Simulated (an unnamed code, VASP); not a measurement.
## As: VASP beside the unnamed code

```
CELL_PARAMETERS angstrom
5.37591 0.00000 0.00000
0.00000 5.37591 0.00000
0.00000 0.00000 5.37591
ATOMIC_POSITIONS crystal
As 0.50000 0.50000 0.50000
As 0.00000 0.00000 0.00000
As 0.25000 0.00000 0.50000
As 0.50000 0.25000 0.00000
As 0.50000 0.75000 0.00000
As 0.75000 0.00000 0.50000
As 0.00000 0.50000 0.75000
As 0.00000 0.50000 0.25000
```

Alike in both runs: functional r2SCAN; k mesh 8 × 8 × 8; occupations gaussian, width 0.1 eV; no spin polarisation.

The unnamed code relaxed the structure, and its values are those at the end. VASP's run is a single point on that final structure, the one shown.

|  | VASP | unnamed code |
| --- | --- | --- |
| version | VASP 6.6.1 | unnamed code |
| potentials or method | VASP PAW PBE potentials, release 64 (As) | scalar-relativistic, plane waves, PAW |
| plane-wave cutoff (eV) | 520 | 500 |
| valence electrons in the cell | 40 | 120 |

|  | VASP | unnamed code | unnamed code less VASP |
| --- | --- | --- | --- |
| gap on the k mesh at the Fermi level (eV) | none | none | - |
| pressure (GPa) | -0.1 | 0.0 | +0.11 |

VASP's potentials were made for PBE, not for r2SCAN. A gap of «none» marks a metal or a gap that the smearing closes. With one functional, cell and mesh, what is left measures potentials, basis and numerics. VASP's potentials hold 40 valence electrons a cell and the unnamed code's 120, so a difference there can come from the potentials and not from the codes.
